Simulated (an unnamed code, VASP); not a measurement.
# In3P: VASP beside the unnamed code

```xyz
4
Lattice="6.2194 0.0000 0.0000 -3.1097 5.3861 0.0000 0.0000 0.0000 2.9888" Properties=species:S:1:pos:R:3 pbc="T T T"
In    3.1097    0.0000    0.0000
In   -1.5548    2.6931    0.0000
In    1.5548    2.6931    0.0000
P     0.0000    0.0000    1.4944
```

Alike in both runs: functional PBE; k mesh 12 × 12 × 16; occupations gaussian, width 0.1 eV; no spin polarisation.

The unnamed code relaxed the structure, and its values are those at the end. VASP's run is a single point on that final structure, the one shown.

|  | VASP | unnamed code |
| --- | --- | --- |
| version | VASP 6.6.1 | unnamed code |
| potentials or method | VASP PAW PBE potentials, release 64 (In_d, P) | scalar-relativistic, plane waves, PAW |
| plane-wave cutoff (eV) | 520 | 420 |
| valence electrons in the cell | 44 | 44 |

```csv
,VASP,unnamed code,unnamed code less VASP
gap on the k mesh at the Fermi level (eV),none,none,-
pressure (GPa),0.0,0.0,+0.03
```

A gap of «none» marks a metal or a gap that the smearing closes. The functional is the same, so the differences come from potentials, cutoffs and numerics.

Run times:

|  | VASP | unnamed code |
| --- | --- | --- |
| wall time | not given | 80 s |
| run on | 1 core | 1 thread |
| processor | Intel Xeon 6975P-C (Granite Rapids) | Intel Xeon Platinum 8488C (Sapphire Rapids) |
| launch command | `mpirun -np 1 vasp_std > vasp.out` | `dft run input.yaml --threads 1 --pin off --max-ram 2560MiB --backend cpu --events-out ev --progress --plain --runs-dir out` |

Each time is that of a single run on a host shared with other jobs, which can slow it. The unnamed code's time covers its whole relaxation, of 4 steps. The unnamed code was a development build.
